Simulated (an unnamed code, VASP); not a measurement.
**GaSb3: VASP beside the unnamed code**

Contents of INCAR:

```
SYSTEM = GaSb3
  PREC = Accurate
  ENCUT = 520
  EDIFF = 1E-6
  ISMEAR = 0
  SIGMA = 0.15
  LREAL = .False.
  LASPH = .True.
  NELM = 60
  ALGO = Normal
  ISIF = 2
  LWAVE = .False.
  LCHARG = .False.
  GGA = PE
  IVDW = 12
  NBANDS = 22
```

Contents of KPOINTS:

```
regular mesh
0
Gamma
  10 10 10
  0 0 0
```

File POSCAR:

```
GaSb3
1.0
    0.0000000000      3.6481278280      3.6481278280
    3.6481278280      0.0000000000      3.6481278280
    3.6481278280      3.6481278280      0.0000000000
Ga Sb
1 3
Direct
    0.0000000000      0.0000000000      0.0000000000
    0.2561675470      0.2438324530      0.2438324530
    0.7438324530      0.7561675470      0.7561675470
    0.5000000000      0.5000000000      0.5000000000
```

Input for the unnamed code:

```yaml
crystal:
  lattice:
    - [0.0, 3.648127828, 3.648127828]
    - [3.648127828, 0.0, 3.648127828]
    - [3.648127828, 3.648127828, 0.0]
  atoms:
    - { symbol: Ga, position: [0.0, 0.0, 0.0] }
    - { symbol: Sb, position: [0.256167547, 0.243832453, 0.243832453] }
    - { symbol: Sb, position: [0.743832453, 0.756167547, 0.756167547] }
    - { symbol: Sb, position: [0.5, 0.5, 0.5] }
basis:
  ecutwfc: 420
kpoints:
  mp_grid: { grid: [10, 10, 10] }
hamiltonian:
  xc: pbe
  pseudopotentials: { kind: paw, paw: { folder: soft_1 } }
  dispersion: d3bj
scf:
  occupations: { method: gaussian, width: 0.15 }
output:
  forces: true
  stress: true
  eigenvalues: true
```

Change from the starting cell: mode 4 frozen in at -0.045 Å, equal normal strain along x and y +0.0000.

Alike in both runs: task single point; functional PBE; dispersion D3(BJ); k mesh 10 × 10 × 10; occupations gaussian, width 0.15 eV; no spin polarisation.

|  | VASP | unnamed code |
| --- | --- | --- |
| version | VASP 6.6.1 | unnamed code |
| potentials or method | VASP PAW PBE potentials, release 64 (Ga_d, Sb) | scalar-relativistic, plane waves, PAW |
| plane-wave cutoff (eV) | 520 | 420 |
| valence electrons in the cell | 28 | 58 |

```tsv
	VASP	unnamed code	unnamed code less VASP
gap on the k mesh at the Fermi level (eV)	none	none	-
pressure (GPa)	0.0	0.1	+0.09
traceless stress, the component that is largest in VASP (GPa)	-0.32	-0.32	0.000
rms of the force components (eV/Å)	0.061	0.061	-0.0005
```

Atom by atom the forces differ by 0.000 eV/Å (rms over components). A gap of «none» marks a metal or a gap that the smearing closes. VASP's potentials hold 28 valence electrons a cell and the unnamed code's 58, so a difference there can come from the potentials and not from the codes.

Neither program's run includes spin-orbit coupling.

Time and hardware:

|  | VASP | unnamed code |
| --- | --- | --- |
| wall time | not given | 31 s |
| run on | 1 core | 2 threads |
| processor | Intel Xeon 6975P-C (Granite Rapids) | Arm Neoverse N1 |
| launch command | `mpirun -np 1 vasp_std > vasp.out` | `dft run input.yaml --threads 2 --pin off --max-ram 4096MiB --backend cpu --events-out ev --progress --plain --runs-dir out` |

Each time is that of a single run on a host shared with other jobs, which can slow it. A time includes anything else that the run computed. The unnamed code was a development build. These times show the scale of the cost.
